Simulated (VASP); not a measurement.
Input of a VASP 6.6.1 run:

Contents of INCAR:

```
SYSTEM = HfBr
PREC = Accurate
ENCUT = 500
EDIFF = 1E-6
ISMEAR = 0
SIGMA = 0.1
LREAL = .FALSE.
LASPH = .TRUE.
NELM = 120
ALGO = Normal
ISIF = 2
LWAVE = .FALSE.
LCHARG = .FALSE.
GGA = PE
NBANDS = 16
GGA_COMPAT = .FALSE.
```

KPOINTS

```
Automatic mesh
0
G
  18 18 18
  0 0 0
```

File POSCAR:

```
HfBr
1.0
    0.0000000000      2.7934468346      2.7934468346
    2.7934468346      0.0000000000      2.7934468346
    2.7934468346      2.7934468346      0.0000000000
Hf Br
1 1
Direct
    0.0000000000      0.0000000000      0.0000000000
    0.5000000000      0.5000000000      0.5000000000
```

Potentials or basis: VASP PAW PBE potentials, release 64 (Hf_pv, Br).

Command:

```console
$ cat potpaw_PBE.64/Hf_pv/POTCAR potpaw_PBE.64/Br/POTCAR > POTCAR
$ mpirun -np 1 vasp_std > vasp.out
```

(1) Predict the band gap on the k mesh.

(2) What does it give for the pressure?

## Answers

(1) zero (an odd number of electrons rules out a gap without spin polarisation).

(2) -0.6 GPa.

Caveat: spin-orbit coupling is left out, which moves the levels of the heavy elements; an odd number of electrons without spin polarisation forces a metal; a magnetic or distorted state may lie lower.

The PBE single point behind this (2 atoms in its input) took 2.3 min on one MPI rank of Intel Xeon (Emerald Rapids). The host was shared with other jobs, which can slow a run.
